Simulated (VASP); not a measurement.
**C: single point with LDA**

C, a slab with vacuum:

```
C
1.0
     2.45617    0.00000    0.00000
    -1.22809    2.28664    0.00000
     0.00000    0.00000    8.52380
C
2
Direct
  0.33333 0.66667 0.00000
  0.66667 0.33333 0.00000
```

This cell differs from its parent crystal: strain +0.0750 x Voigt [0, 1, 0, 0, 0, 0].

- Program: VASP 6.6.1
- Task: single point
- Functional: LDA
- Potentials or basis: VASP PAW LDA potentials, release 64 (C)
- Cutoff: 600 eV
- k mesh: 24 × 24 × 6
- Occupations: gaussian, width 0.15 eV
- Spin: no spin polarisation

| Item | Value |
| --- | --- |
| Largest force | 0.128 eV/Å |

Forces on the atoms (eV/Å):
```
C    0.000  0.128  0.000
C    0.000 -0.128  0.000
```

Wall time 8.6 min on 1 thread of Oxide Virtual Turin-like Processor, on a shared host, peak memory 0.37 GiB.

Caveat: the cell differs from its parent crystal (strain +0.0750 x Voigt [0, 1, 0, 0, 0, 0]); there is no dipole correction, which matters where the two faces differ.
